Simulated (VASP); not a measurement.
# AlSi16 (a cell with a defect) in VASP: notebook

The runs below take AlSi16 (a cell with a defect) through single point, with PBE.

Program: VASP 6.6.1. These are calculated values, not measurements. Logs are shortened: lines on timing, memory, paths and dates and some standing lists are left out, and cuts for length are marked.

**1. The cell of the first run**

The cell holds a defect, 17 atoms: a = 7.679 Å, b = 7.679 Å, c = 7.679 Å, α = 60.00°, β = 60.00°, γ = 60.00°.

**2. Single point, PBE, collinear spin**

Input file INCAR:

```
SYSTEM = AlSi16
ALGO     = Normal         ! electronic algorithm
EDIFF    = 1E-6           ! SCF threshold, eV
ENCUT    = 520            ! plane-wave cutoff, eV
GGA      = PE             ! functional
ISIF     = 2              ! what is computed and relaxed
ISMEAR   = -1             ! smearing method
ISPIN    = 2              ! spin polarisation
LASPH    = .True.         ! aspherical terms in the spheres
LCHARG   = .False.        ! write CHGCAR
LORBIT   = 11             ! projections on sites
LREAL    = Auto         
LWAVE    = .False.        ! write WAVECAR
MAGMOM   = 0 0 0 0 0 0 0 0 0 0 0 0 0 0 0 0 1 ! initial moments
NBANDS   = 52             ! bands
NELM     = 150            ! most SCF steps
PREC     = Accurate       ! precision mode
SIGMA    = 0.05           ! smearing width, eV
```

Input file KPOINTS:

```
k-points
0
Gamma
  2 2 2
  0 0 0
```

Input file POSCAR:

```
AlSi16
1.0
    0.0000000000      5.4300000000      5.4300000000
    5.4300000000      0.0000000000      5.4300000000
    5.4300000000      5.4300000000      0.0000000000
Si Al
16 1
Direct
   -0.0101197053      0.0333609576     -0.0068968692
    0.1031675875      0.1605156538      0.0952486188
   -0.0141436464     -0.0038305709      0.4946777164
    0.1479558011      0.0724677716      0.6071270718
   -0.0066206262      0.5348710866     -0.0029005525
    0.0955524862      0.6461233886      0.1254788214
    0.0044843462      0.4484438306      0.5166390424
    0.1258563536      0.6297053407      0.6164088398
    0.4876427256      0.0034622468     -0.0121362799
    0.6303683241      0.1634990792      0.0953222836
    0.5067311234     -0.0067495396      0.4727716390
    0.5869060773      0.1352854512      0.6209576427
    0.4606353591      0.5435819521      0.0334162063
    0.6266482505      0.6383425414      0.1582320442
    0.5075598527      0.4887016575      0.5129742173
    0.6161510129      0.6255801105      0.6446040516
   -0.1320902394      0.8430110497      0.3718508287
```

Potentials or basis: VASP PAW PBE potentials, release 64 (Si, Al).

Command:

```bash
> cat potpaw_PBE.64/Si/POTCAR potpaw_PBE.64/Al/POTCAR > POTCAR
> mpirun -np 1 vasp_std > vasp.out
```

OUTCAR:

```text
SYSTEM = AlSi16
   EDIFF = 1E-6
   ENCUT = 520
   GGA = PE
   ISIF = 2
   ISMEAR = -1
   ISPIN = 2
   LASPH = .True.
   LORBIT = 11
   LREAL = Auto
   NELM = 150
   PREC = Accurate

 ion  position               nearest neighbor table
   1  0.990  0.033  0.993-   2 2.15  10 2.26  17 2.42   6 2.43   4 2.50
   2  0.103  0.161  0.095-   1 2.15   5 2.36   9 2.42   3 2.51  17 3.02
   3  0.986  0.996  0.495-   4 2.22   8 2.30  17 2.47  12 2.50   2 2.51
   4  0.148  0.072  0.607-   3 2.22  11 2.27   7 2.37   1 2.50
   5  0.993  0.535  0.997-   6 2.15  14 2.31   2 2.36   8 2.40
   6  0.096  0.646  0.125-   5 2.15  13 2.31  17 2.41   1 2.43   7 2.49
   7  0.004  0.448  0.517-   4 2.37  16 2.46  17 2.48   6 2.49   8 2.54
   8  0.126  0.630  0.616-   3 2.30   5 2.40  15 2.40   7 2.54  17 2.74
   9  0.488  0.003  0.988-  12 2.31  14 2.33   2 2.42  10 2.58
  10  0.630  0.163  0.095-   1 2.26  11 2.39  13 2.42   9 2.58  17 2.84
  11  0.507  0.993  0.473-   4 2.27  17 2.27  16 2.33  12 2.34  10 2.39
  12  0.587  0.135  0.621-  15 2.24   9 2.31  11 2.34   3 2.50  17 2.95
  13  0.461  0.544  0.033-   6 2.31  10 2.42  14 2.43  16 2.46
  14  0.627  0.638  0.158-  15 2.24   5 2.31   9 2.33  13 2.43
  15  0.508  0.489  0.513-  14 2.24  12 2.24  16 2.37   8 2.40
  16  0.616  0.626  0.645-  11 2.33  15 2.37  13 2.46   7 2.46  17 2.57
  17  0.868  0.843  0.372-  11 2.27   6 2.41   1 2.42   3 2.47   7 2.48  16 2.57   8 2.74  10 2.84
                            12 2.95   2 3.02

  LATTYP: Found a face centered cubic cell.
 ALAT       =    10.8600000000

  Lattice vectors:

 A1 = (   0.0000000000,   5.4300000000,   5.4300000000)
 A2 = (   5.4300000000,   0.0000000000,   5.4300000000)
 A3 = (   5.4300000000,   5.4300000000,   0.0000000000)

Analysis of symmetry for initial positions (statically):
=====================================================================
 Subroutine PRICEL returns:
 Original cell was already a primitive cell.

 Routine SETGRP: Setting up the symmetry group for a
 face centered cubic supercell.

 Subroutine GETGRP returns: Found  1 space group operations
 (whereof  1 operations were pure point group operations)
 out of a pool of 48 trial point group operations.

The static configuration has the point symmetry C_1 .

Analysis of symmetry for dynamics (positions and initial velocities):
=====================================================================
 Subroutine PRICEL returns:
 Original cell was already a primitive cell.

 Routine SETGRP: Setting up the symmetry group for a
 face centered cubic supercell.

 Subroutine GETGRP returns: Found  1 space group operations
 (whereof  1 operations were pure point group operations)
 out of a pool of 48 trial point group operations.

The dynamic configuration has the point symmetry C_1 .

Analysis of structural, dynamic, and magnetic symmetry:
=====================================================================
 Subroutine PRICEL returns:
 Original cell was already a primitive cell.

 Routine SETGRP: Setting up the symmetry group for a
 face centered cubic supercell.

 Subroutine GETGRP returns: Found  1 space group operations
 (whereof  1 operations were pure point group operations)
 out of a pool of 48 trial point group operations.

The overall configuration has the point symmetry C_1 .

 Subroutine INISYM returns: Found  1 space group operations
 (whereof  1 operations are pure point group operations),
 and found     1 'primitive' translations

----------------------------------------------------------------------------------------

                                     Primitive cell

  volume of cell :     320.2060

  direct lattice vectors                    reciprocal lattice vectors
     0.000000000  5.430000000  5.430000000    -0.092081031  0.092081031  0.092081031
     5.430000000  0.000000000  5.430000000     0.092081031 -0.092081031  0.092081031
     5.430000000  5.430000000  0.000000000     0.092081031  0.092081031 -0.092081031

  length of vectors
[... 78 lines left out ...]
   number of dos      NEDOS =    301   number of ions     NIONS =     17
   total plane-waves  NPLWV = 216000
   dimension x,y,z NGX =    60 NGY =   60 NGZ =   60
   dimension x,y,z NGXF=   120 NGYF=  120 NGZF=  120
   ions per type =              16   1
   NGX,Y,Z   is equivalent  to a cutoff of  12.99, 12.99, 12.99 a.u.
   NGXF,Y,Z  is equivalent  to a cutoff of  25.98, 25.98, 25.98 a.u.
 SYSTEM =  AlSi16
   PREC   = accura    normal or accurate (medium, high low for compatibility)
   ISTART =      0    job   : 0-new  1-cont  2-samecut
   ICHARG =      2    charge: 1-file 2-atom 10-const
   ISPIN  =      2    spin polarized calculation?
   LNONCOLLINEAR =      F non collinear calculations
   LSORBIT =      F    spin-orbit coupling
   LASPH  =      T    aspherical Exc in radial PAW
   ENCUT  =  520.0 eV  38.22 Ry    6.18 a.u.  14.28 14.28 14.28*2*pi/ulx,y,z
   NELM   =    150;   NELMIN=  2; NELMDL= -5     # of ELM steps
   EDIFF  = 0.1E-05   stopping-criterion for ELM
   LREAL  =      T    real-space projection
   EDIFFG = 0.1E-04   stopping-criterion for IOM
   NSW    =      0    number of steps for IOM
   IBRION =     -1    ionic relax: 0-MD 1-quasi-New 2-CG
   NFREE  =      0    steps in history (QN), initial steepest desc. (CG)
   ISIF   =      2    stress and relaxation
   ISYM   =      2    0-nonsym 1-usesym 2-fastsym
   POTIM  = 0.5000    time-step for ionic-motion
   TEBEG  =    0.0;   TEEND  =   0.0 temperature during run
   PSTRESS=    0.0 pullay stress
   NELECT =      67.0000    total number of electrons
   NUPDOWN=      -1.0000    fix difference up-down
   EMIN   =  10.00;   EMAX   =-10.00  energy-range for DOS
   EFERMI =   0.00;   METHOD = LEGACY
   ISMEAR =    -1;   SIGMA  =   0.05  broadening in eV -4-tet -1-fermi 0-gaus
   EFERMI_NEDOS =   21; number of points for ismear=-14 and -15
   IALGO  =     38    algorithm
   IMIX   =      4    mixing-type and parameters
     AMIX     =   0.40;   BMIX     =  1.00
     AMIX_MAG =   1.60;   BMIX_MAG =  1.00
  volume/ion in A,a.u.               =      18.84       127.11
  Fermi-wavevector in a.u.,A,eV,Ry     =   0.971904  1.836632 12.852022  0.944597
  Thomas-Fermi vector in A             =   2.102159
   LORBIT       =     11    0 simple, 1 ext, 2 COOP (PROOUT), +10 PAW based schemes
   GGA     = PE    functional components
   LHFCALC =     F    Hartree Fock is set to
   AEXX    =    0.0000 exact exchange contribution
   IVDW    =     0    specifies the selected vdW correction
   LEPSILON=     F    determine dielectric tensor
   LRPA    =     F    only Hartree local field effects (RPA)
 spin polarized calculation
  energy-cutoff  :      520.00
  volume of cell :      320.21
 maximum number of plane-waves:      8646
 NGX is ok and might be reduce to    60

 number of electron      67.0000000 magnetization      -0.0000407

 number of electron      67.0000000 magnetization       0.0000007

 Free energy of the ion-electron system (eV)
  ---------------------------------------------------
  ext. energy  EPLUGINS =         0.00000000
  ---------------------------------------------------
  free energy    TOTEN  =       -84.49190146 eV

  energy without entropy =      -84.44473224  energy(sigma->0) =      -84.46831685

 E-fermi :   6.8694     XC(G=0):  -9.6762

 val. band max:        6.7678306082   @ k =   0.5000   0.5000   0.0000
 cond. band min:       6.8749166282   @ k =   0.0000   0.0000   0.5000
 fundamental gap:      0.1070860200
 Fermi energy:         6.8693605511

 spin component 1

 k-point     1 :       0.0000    0.0000    0.0000
  band No.  band energies     occupation
      1      -6.0568      1.00000
      2      -3.8806      1.00000
      3      -3.7044      1.00000
      4      -3.4406      1.00000
      5      -3.3649      1.00000
      6      -2.2637      1.00000
[... 373 lines left out ...]
     44      10.1515      0.00000
     45      10.3336      0.00000
 Fermi energy:         6.8693605511

 spin component 2

 k-point     1 :       0.0000    0.0000    0.0000
  band No.  band energies     occupation
      1      -6.0568      1.00000
      2      -3.8806      1.00000
      3      -3.7044      1.00000
      4      -3.4406      1.00000
      5      -3.3649      1.00000
      6      -2.2636      1.00000
[... 373 lines left out ...]
     44      10.1515      0.00000
     45      10.3336      0.00000
 [bands above 45 left out]

------------------------ aborting loop because EDIFF is reached ----------------------------------------

  FORCE on cell =-STRESS in cart. coord.  units (eV):
  Direction    XX          YY          ZZ          XY          YZ          ZX
  --------------------------------------------------------------------------------------
  -------------------------------------------------------------------------------------
  Total       13.0025703     11.2845984     12.9530825     -0.6160496      3.2299391      3.1145325
  in kB       65.0594381     56.4634234     64.8118217     -3.0824554     16.1612681     15.5838217
  external PRESSURE =      62.1115611 kB  Pullay stress =       0.0000000 kB

 VOLUME and BASIS-vectors are now :
 -----------------------------------------------------------------------------
  energy-cutoff  :      520.00
  volume of cell :      320.21
      direct lattice vectors                 reciprocal lattice vectors
     0.000000000  5.430000000  5.430000000    -0.092081031  0.092081031  0.092081031
     5.430000000  0.000000000  5.430000000     0.092081031 -0.092081031  0.092081031
     5.430000000  5.430000000  0.000000000     0.092081031  0.092081031 -0.092081031

 POSITION                                       TOTAL-FORCE (eV/Angst)
 -----------------------------------------------------------------------------------
      5.57370     10.76760      5.55620        -2.995972     -1.632838     -0.164747
      1.38880      1.07740      1.43180         1.389921      2.597198      1.134401
      8.09530      8.03930     10.76240         0.065058     -1.686490      0.118076
      3.69020      4.10010      1.19690         1.863409      0.458037      0.072996
      8.31860     10.80830      8.29840        -2.051396     -1.525392     -1.305825
      4.18980      1.20020      4.02730         0.726169      1.520780      1.123740
[... 9 lines left out ...]
      6.89710      6.84590      6.74260        -0.134003      0.747036     -0.953218
      6.59670      6.73190      9.29030         0.048798      1.199934      0.640209
 -----------------------------------------------------------------------------------
    total drift:                               -0.000225     -0.002462      0.006222

  FREE ENERGIE OF THE ION-ELECTRON SYSTEM (eV)
  ---------------------------------------------------
  free  energy   TOTEN  =       -84.4919014630 eV

  energy  without entropy=      -84.4447322393  energy(sigma->0) =      -84.46831685

 total charge

# of ion       s       p       d       tot
------------------------------------------
    1        0.758   0.980   0.000   1.738
    2        0.756   0.937   0.000   1.693
    3        0.755   0.946   0.000   1.701
    4        0.779   0.926   0.000   1.705
    5        0.749   0.984   0.000   1.733
    6        0.753   0.981   0.000   1.733
[... 9 lines left out ...]
   16        0.751   0.905   0.000   1.657
   17        0.494   0.376   0.000   0.870
--------------------------------------------------
tot         12.584  15.361   0.000  27.944

 magnetization (x)

# of ion       s       p       d       tot
------------------------------------------
    1        0.000   0.000   0.000   0.000
    2        0.000   0.000   0.000   0.000
    3       -0.000  -0.000   0.000  -0.000
    4        0.000   0.000   0.000   0.000
    5        0.000   0.000   0.000   0.000
    6        0.000   0.000   0.000   0.000
[... 9 lines left out ...]
   16        0.000   0.000   0.000   0.000
   17        0.000   0.000   0.000   0.000
--------------------------------------------------
tot          0.000   0.000   0.000   0.000
```

Wall time 17 min (1 thread of Intel Xeon 8259CL, shared host); peak memory 0.71 GiB.

Results:

```
Free energy                                           : -84.4919 eV
Pressure                                              : 6.2 GPa
Largest force                                         : 3.416 eV/Å
Net moment                                            : 0.00 μB per cell
Valence electrons inside the program's atomic spheres : Si 1.74, 1.69, 1.70, 1.71, 1.73, 1.64, 1.65, 1.66, 1.72 (each value once); Al 0.87
```

Forces on the atoms (eV/Å):
```
Si  -2.996 -1.633 -0.165
Si   1.390  2.597  1.134
Si   0.065 -1.686  0.118
Si   1.863  0.458  0.073
Si  -2.051 -1.525 -1.306
Si   0.726  1.521  1.124
Si   0.585  0.302  0.385
Si  -0.614  0.362 -0.720
Si   1.522  0.429  0.511
Si   0.178 -1.587 -1.344
Si   1.118 -1.284 -0.316
Si  -1.280  1.213  0.068
Si  -1.226  0.780  0.705
Si  -0.857 -1.672  0.124
Si   1.661 -0.222 -0.078
Si  -0.134  0.747 -0.953
Al   0.049  1.200  0.640
```

Stress tensor (GPa, compression positive):
```
 6.51 -0.31  1.56
-0.31  5.65  1.62
 1.56  1.62  6.48
```

Levels at points of the mesh, in eV from the Fermi level:
Spin up:
```csv
k point,band 31,band 32,band 33,band 34,band 35,band 36
"(0.00, 0.00, 0.00)",-0.89,-0.74,-0.56,-0.40,-0.26,-0.11
"(0.50, 0.00, 0.00)",-1.13,-1.07,-0.35,0.05,0.27,0.50
"(0.00, 0.50, 0.00)",-1.25,-1.18,-0.67,0.25,0.35,0.70
"(0.00, 0.00, 0.50)",-1.26,-1.04,-0.56,0.01,0.26,0.54
"(0.50, 0.50, 0.50)",-1.27,-1.10,-0.42,0.11,0.27,0.51
"(0.50, 0.50, 0.00)",-1.74,-1.61,-0.10,0.14,0.85,1.26
"(0.00, 0.50, 0.50)",-1.81,-1.60,-0.30,0.21,0.84,1.14
"(0.50, 0.00, 0.50)",-1.68,-1.48,-0.16,0.05,0.90,1.04
```
Spin down:
```
           k point  band 29  band 30  band 31  band 32  band 33  band 34  band 35  band 36  band 37  band 38
(0.00, 0.00, 0.00)    -1.52    -1.39    -0.89    -0.74    -0.56    -0.40    -0.26    -0.11     0.15     0.24
(0.50, 0.00, 0.00)    -1.83    -1.56    -1.13    -1.07    -0.35     0.05     0.27     0.50     0.60     0.88
(0.00, 0.50, 0.00)    -1.57    -1.46    -1.25    -1.18    -0.67     0.25     0.35     0.70     0.88     1.06
(0.00, 0.00, 0.50)    -1.69    -1.49    -1.26    -1.04    -0.56     0.01     0.26     0.54     0.62     0.69
(0.50, 0.50, 0.50)    -1.77    -1.55    -1.27    -1.10    -0.42     0.11     0.27     0.51     0.92     0.99
(0.50, 0.50, 0.00)    -2.14    -2.01    -1.74    -1.61    -0.10     0.14     0.85     1.26     1.37     1.51
(0.00, 0.50, 0.50)    -2.15    -2.09    -1.81    -1.60    -0.30     0.21     0.84     1.14     1.32     1.47
(0.50, 0.00, 0.50)    -2.24    -2.06    -1.68    -1.48    -0.16     0.05     0.90     1.04     1.39     1.67
```

Caveat: the k points lie up to 0.50 Å⁻¹ apart; the atoms stand as in a frame of molecular dynamics.

**3. Single point, PBE, collinear spin**

Input file INCAR:

```
SYSTEM = AlSi16
PREC = Accurate ; ENCUT = 520
EDIFF = 1E-7 ; ISMEAR = -1
SIGMA = 0.05 ; LREAL = Auto
LASPH = .TRUE. ; NELM = 150
ALGO = Normal ; ISIF = 2
LWAVE = .FALSE. ; LCHARG = .TRUE.
ISPIN = 2 ; MAGMOM = 0 0 0 0 0 0 0 0 0 0 0 0 0 0 0 0 1
LORBIT = 11 ; GGA = PE
LELF = .TRUE. ; LVHAR = .TRUE.
NBANDS = 52
```

Input file KPOINTS:

```
regular mesh
0
G
  2 2 2
  0 0 0
```

Input file POSCAR:

```
AlSi16
1.0
    0.0000000000      5.4300000000      5.4300000000
    5.4300000000      0.0000000000      5.4300000000
    5.4300000000      5.4300000000      0.0000000000
Si Al
16 1
Direct
    0.0408011050     -0.0308195212     -0.0155524862
    0.1319060773      0.0690331492      0.1727900552
   -0.0660957643      0.0005156538      0.5513812155
    0.0879189687      0.1127992634      0.6458563536
    0.0012615101      0.4468047882     -0.0015009208
    0.1376979742      0.5862983425      0.1156169429
   -0.0259392265      0.4727163904      0.5185359116
    0.0901012891      0.6363259669      0.6473941068
    0.5094751381     -0.0153499079      0.0161786372
    0.6239042357      0.1261694291      0.1327624309
    0.4494014733     -0.0188858195      0.5226243094
    0.5342817680      0.1478545120      0.6504511971
    0.5105248619      0.4768416206      0.0358839779
    0.6524585635      0.5923296501      0.1511510129
    0.4947882136      0.5129650092      0.5025598527
    0.5921731123      0.6171086556      0.6823204420
   -0.1431952118      0.8550368324      0.3887016575
```

Potentials or basis: VASP PAW PBE potentials, release 64 (Si, Al).

Command:

```bash
> cat potpaw_PBE.64/Si/POTCAR potpaw_PBE.64/Al/POTCAR > POTCAR
> mpirun -np 1 vasp_std > vasp.out
```

It took 21 min on 1 thread of Intel Xeon 8259CL, shared host; peak memory 0.71 GiB.

Results (log left out):

```yaml
Free_energy: -84.8585 eV
Pressure: 4.8 GPa
Largest_force: 2.483 eV/Å
Net_moment: 0.00 μB per cell
Valence_electrons_inside_the_program's_atomic_spheres: Si 1.69, 1.65, 1.77, 1.70, 1.62, 1.68, 1.66, 1.64, 1.74, 1.73, 1.67 (each value once); Al 0.82
```

Forces on the atoms (eV/Å):
```
Si   1.252  0.985 -1.498
Si   0.106 -0.403  0.446
Si   0.258 -0.860  0.128
Si  -0.559 -0.829  0.338
Si   0.131  1.978  0.546
Si   0.598  0.023 -0.569
Si   0.443  0.001  1.032
Si  -1.987  0.054  0.325
Si  -0.428 -0.049 -0.581
Si  -1.358  1.590 -0.822
Si   0.068 -0.031  1.063
Si  -0.556  0.976  0.267
Si   1.502 -0.480 -0.105
Si   0.538 -1.895  0.528
Si   1.750  0.421 -1.711
Si  -1.695 -0.822  0.470
Al  -0.064 -0.659  0.144
```

Stress tensor (GPa, compression positive):
```
 4.31  0.44 -0.24
 0.44  5.27 -3.27
-0.24 -3.27  4.92
```

Levels at points of the mesh, in eV from the Fermi level:
Spin up:
| k point | band 29 | band 30 | band 31 | band 32 | band 33 | band 34 | band 35 | band 36 | band 37 | band 38 |
| --- | --- | --- | --- | --- | --- | --- | --- | --- | --- | --- |
| (0.00, 0.00, 0.00) | -1.37 | -1.22 | -0.95 | -0.72 | -0.61 | -0.56 | -0.24 | -0.13 | 0.07 | 0.18 |
| (0.50, 0.00, 0.00) | -1.53 | -1.51 | -1.39 | -1.17 | -0.43 | 0.26 | 0.27 | 0.50 | 0.65 | 0.72 |
| (0.00, 0.50, 0.00) | -1.73 | -1.54 | -1.17 | -1.07 | -0.40 | 0.08 | 0.17 | 0.67 | 0.80 | 0.97 |
| (0.00, 0.00, 0.50) | -1.55 | -1.39 | -1.25 | -0.97 | -0.38 | 0.23 | 0.39 | 0.58 | 0.67 | 1.02 |
| (0.50, 0.50, 0.50) | -1.79 | -1.51 | -1.27 | -1.17 | -0.39 | -0.03 | 0.18 | 0.47 | 0.65 | 0.98 |
| (0.50, 0.50, 0.00) | -2.15 | -1.89 | -1.73 | -1.54 | -0.23 | 0.28 | 0.97 | 1.20 | 1.27 | 1.63 |
| (0.00, 0.50, 0.50) | -2.17 | -1.99 | -1.86 | -1.52 | -0.14 | 0.21 | 1.03 | 1.15 | 1.32 | 1.62 |
| (0.50, 0.00, 0.50) | -2.01 | -1.95 | -1.73 | -1.70 | -0.37 | 0.23 | 1.02 | 1.14 | 1.27 | 1.48 |
Spin down:
```
           k point  band 31  band 32  band 33  band 34  band 35  band 36
(0.00, 0.00, 0.00)    -0.95    -0.72    -0.61    -0.56    -0.24    -0.13
(0.50, 0.00, 0.00)    -1.39    -1.17    -0.43     0.26     0.27     0.50
(0.00, 0.50, 0.00)    -1.17    -1.07    -0.40     0.08     0.17     0.67
(0.00, 0.00, 0.50)    -1.25    -0.97    -0.38     0.23     0.39     0.58
(0.50, 0.50, 0.50)    -1.27    -1.17    -0.39    -0.03     0.18     0.47
(0.50, 0.50, 0.00)    -1.73    -1.54    -0.23     0.28     0.97     1.20
(0.00, 0.50, 0.50)    -1.86    -1.52    -0.14     0.21     1.03     1.15
(0.50, 0.00, 0.50)    -1.73    -1.70    -0.37     0.23     1.02     1.14
```

Caveat: the k points lie up to 0.50 Å⁻¹ apart; the atoms stand as in a frame of molecular dynamics.
